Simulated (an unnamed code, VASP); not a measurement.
This is a calculation of ZnSe for the unnamed code.

File input.yaml:

```yaml
crystal:
  lattice:
    - [0.0, 2.8710911185, 2.8710911185]
    - [2.8710911185, 0.0, 2.8710911185]
    - [2.8710911185, 2.8710911185, 0.0]
  atoms:
    - { symbol: Se, position: [0.75, 0.75, 0.75] }
    - { symbol: Zn, position: [0.0, 0.0, 0.0] }
hamiltonian:
  xc: r2scanh
  pseudopotentials: { kind: paw }
kpoints:
  mp_grid: { grid: [4, 4, 4] }
scf:
  occupations: { method: fermi_dirac, width: 0.05 }
output:
  forces: true
  stress: true
  eigenvalues: true
```

Potentials or basis: unnamed-code PAW.

The run is started by

```sh
$ dft run input.yaml --threads 2 --pin off --max-ram 5632MiB --backend cpu --events-out ev --progress --plain --runs-dir out
```

Task: Translate it to VASP 6.6.1. Potentials there: VASP PAW PBE potentials, release 64 (Se, Zn).

Result: As run (the cutoff follows the program's own potentials):

Contents of POSCAR:

```
ZnSe
1.0
    0.0000000000      2.8710911185      2.8710911185
    2.8710911185      0.0000000000      2.8710911185
    2.8710911185      2.8710911185      0.0000000000
Se Zn
1 1
Direct
    0.7500000000      0.7500000000      0.7500000000
    0.0000000000      0.0000000000      0.0000000000
```

The input INCAR.step1:

```
SYSTEM = ZnSe
PREC = Accurate
ENCUT = 520
EDIFF = 1E-5
ISMEAR = -1
SIGMA = 0.05
LREAL = .FALSE.
LASPH = .TRUE.
NELM = 100
ALGO = Normal
ISIF = 2
LWAVE = .TRUE.
NBANDS = 16
GGA = PE
```

Contents of INCAR.step2:

```
SYSTEM = ZnSe
PREC = Accurate
ENCUT = 520
EDIFF = 1E-6
ISMEAR = -1
SIGMA = 0.05
LREAL = .FALSE.
LASPH = .TRUE.
NELM = 100
ALGO = Normal
ISIF = 2
LWAVE = .FALSE.
LCHARG = .TRUE.
METAGGA = R2SCAN
LHFCALC = .TRUE.
AEXX = 0.1
LMIXTAU = .TRUE.
PRECFOCK = Normal
LELF = .TRUE.
LVHAR = .TRUE.
NBANDS = 16
ISTART = 1
```

KPOINTS

```
regular mesh
0
G
  4 4 4
  0 0 0
```

Potentials or basis: VASP PAW PBE potentials, release 64 (Se, Zn).

Launch:

```bash
$ cat potpaw_PBE.64/Se/POTCAR potpaw_PBE.64/Zn/POTCAR > POTCAR
$ cp INCAR.step1 INCAR
$ mpirun -np 1 vasp_std > vasp.out
$ cp INCAR.step2 INCAR
$ mpirun -np 1 vasp_std > vasp.out
```

Both were run:

|  | VASP | unnamed code | unnamed code less VASP |
| --- | --- | --- | --- |
| gap on the k mesh at the Fermi level (eV) | 2.33 | 2.31 | -0.015 |
| least direct gap on the mesh (eV) | 2.33 | 2.31 | -0.015 |
| pressure (GPa) | -2.3 | -2.2 | +0.04 |

VASP's potentials were made for PBE, not for r2SCANh. VASP's potentials hold 18 valence electrons a cell and the unnamed code's 28, so a difference there can come from the potentials and not from the codes.

The k mesh is coarse, so the values compare programs but aren't converged.

Run times:

|  | unnamed code | VASP |
| --- | --- | --- |
| wall time | 13 s | not given |
| run on | 2 threads | 1 core |
| processor | Arm Neoverse V1 | Intel Xeon Platinum 8488C (Sapphire Rapids) |
| launch command | `dft run input.yaml --threads 2 --pin off --max-ram 5632MiB --backend cpu --events-out ev --progress --plain --runs-dir out` | `mpirun -np 1 vasp_std > vasp.out` |

Each run was timed once on a host shared with other jobs, which can slow it. A time includes anything else that the run computed. The unnamed code was a development build. These times show the scale of the cost.
